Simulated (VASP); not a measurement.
Input of a VASP 6.6.1 run:

INCAR

```
PREC = Accurate ; ENCUT = 500
EDIFF = 1E-7 ; ISMEAR = 0
SIGMA = 0.2 ; LREAL = False
LASPH = True ; NELM = 200
ALGO = Normal ; ISIF = 3
LWAVE = False ; LCHARG = False
GGA = PE ; IBRION = 2
NSW = 36 ; EDIFFG = -0.08
GGA_COMPAT = False ; NELMIN = 4
LMAXMIX = 6
```

Contents of KPOINTS:

```
Automatic mesh
0
Gamma
  3 3 4
```

File POSCAR:

```
NdBi2S3
1.0
    6.3497097800      0.0000000000      0.0000000000
   -3.1748548900      5.4990099800      0.0000000000
    0.0000000000      0.0000000000      4.6897788700
Nd Bi S
1 2 3
Direct
    0.0000000000      0.0000000000      0.1926302600
    0.6666666700      0.3333333300      0.4961477200
    0.3333333300      0.6666666700      0.4961477200
    0.0000000000      0.5000000000      0.9950230700
    0.5000000000      0.0000000000      0.9950230700
    0.5000000000      0.5000000000      0.9950230700
```

Potentials or basis: VASP PAW PBE potentials, release 64 (Nd_3, Bi_d, S), 4f in core.

Launch:

```bash
$ cat potpaw_PBE.64/Nd_3/POTCAR potpaw_PBE.64/Bi_d/POTCAR potpaw_PBE.64/S/POTCAR > POTCAR
$ mpirun -np 1 vasp_std > vasp.out
```

(1) Estimate the relaxed cell.

(2) Predict the relaxed volume.

Results:

(1) a = 6.579 Å, b = 6.579 Å, c = 4.271 Å, α = 90.00°, β = 90.00°, γ = 120.00°.

(2) 26.68 Å³/atom.

Caveat: the k points lie up to 0.37 Å⁻¹ apart in the final cell, too coarse for converged energies and pressures of a metal; an odd number of electrons without spin polarisation forces a metal; a magnetic or distorted state may lie lower; the run has no spin polarisation.

Cost: the PBE cell relaxation behind this (6 atoms in its input) took 9.6 min of wall time on one MPI rank of Intel Xeon 6975P-C (Granite Rapids). The host was shared with other jobs, which can slow a run.
